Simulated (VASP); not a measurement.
Crystal: GaN.

```
CELL_PARAMETERS angstrom
0.00000 2.25000 2.25000
2.25000 0.00000 2.25000
2.25000 2.25000 0.00000
ATOMIC_POSITIONS crystal
Ga 0.00000 0.00000 0.00000
N 0.25000 0.25000 0.25000
```

| Quantity | Value |
| --- | --- |
| Program | VASP 6.6.1 |
| Task | relaxation of cell and atoms |
| Functional | LDA |
| Potentials or basis | VASP PAW LDA potentials, release 64 (Ga_d, N) |
| Cutoff | 600 eV |
| k mesh | 10 × 10 × 10 |
| Occupations | gaussian, width 0.02 eV |
| Spin | no spin polarisation |

At the start: pressure -4.8 GPa; volume 11.39 Å³/atom.

How do energy, volume and symmetry change on relaxing?

Over 6 steps the energy falls by 4.3 meV/atom and the volume is 11.11 Å³/atom (-2.5 %); space group F-43m (No. 216, to 0.1 Å) before and after.

The path:
| step | energy change (eV) | largest force (eV/Å) | pressure (GPa) | volume (Å³) |
| --- | --- | --- | --- | --- |
| 1 | 0.0000 | 0.0000 | -4.77 | 22.78 |
| 2 | -0.0001 | 0.0000 | 5.16 | 21.68 |
| 3 | -0.0086 | 0.0000 | -0.06 | 22.22 |
| 4 | -0.0086 | 0.0000 | 0.08 | 22.21 |
| 5 | -0.0086 | 0.0000 | -0.11 | 22.23 |
| 6 | -0.0086 | 0.0000 | 0.01 | 22.22 |

Final structure:
```
CELL_PARAMETERS angstrom
0.00000 2.23131 2.23131
2.23131 0.00000 2.23131
2.23131 2.23131 0.00000
ATOMIC_POSITIONS crystal
Ga 0.00000 0.00000 0.00000
N 0.25000 0.25000 0.25000
```

The LDA cell relaxation behind this (2 atoms in its input) needed 60 s on one MPI rank of Intel Xeon (Emerald Rapids). The command was `mpirun -np 1 vasp_std > vasp.out`. The host was shared with other jobs, which can slow a run.
